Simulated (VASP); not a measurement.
Wanted: the native input for a VASP 6.6.1 run.

```
Task                   : single point
Functional             : PBE
Dispersion             : D3(BJ)
Potentials or basis    : VASP PAW PBE potentials, release 64 (Al, As)
Cutoff                 : 400 eV
k mesh                 : 9 × 9 × 1
Occupations            : gaussian, width 0.02 eV
Spin                   : no spin polarisation
Dipole correction      : yes
Further INCAR settings : ALGO = Normal; EDIFF = 1e-06; NBANDS = 11; ISYM = 0; NELMDL = -8
```

The structure of AlAs lies in POSCAR:

```
AlAs
1.0
    4.0381638297      0.0000000000      0.0000000000
   -2.0190819148      3.4971524611      0.0000000000
    0.0000000000      0.0000000000     28.0000000000
Al As
1 1
Direct
    0.3333333333      0.6666666667      0.5081899766
    0.6666666667      0.3333333333      0.4918100234
```

These files were run (other wordings do the same):

INCAR

```
  PREC = Accurate
  ENCUT = 400
  EDIFF = 1E-6
  ISMEAR = 0
  SIGMA = 0.02
  LREAL = False
  LASPH = True
  NELM = 120
  ALGO = Normal
  ISIF = 2
  LWAVE = False
  LCHARG = False
  LDIPOL = True
  IDIPOL = 3
  DIPOL = 0.5 0.5 0.500
  GGA = PE
  IVDW = 12
  ISYM = 0
  NBANDS = 11
  GGA_COMPAT = False
  NELMDL = -8
```

KPOINTS

```
Automatic mesh
0
Gamma
  9 9 1
```

Potentials or basis: VASP PAW PBE potentials, release 64 (Al, As).

Run with:

```console
$ cat potpaw_PBE.64/Al/POTCAR potpaw_PBE.64/As/POTCAR > POTCAR
$ mpirun -np 1 vasp_std > vasp.out
```

It gave:

```yaml
Largest_force: 0.003 eV/Å
Band_gap_on_the_k_mesh: 1.80 eV, indirect (least direct gap 2.15 eV)
Dispersion_energy_per_atom: -0.132 eV
```

It took 2.2 min on 1 thread of Intel(R) Xeon(R) 6975P-C (Granite Rapids) (shared host), peak memory 0.46 GiB.
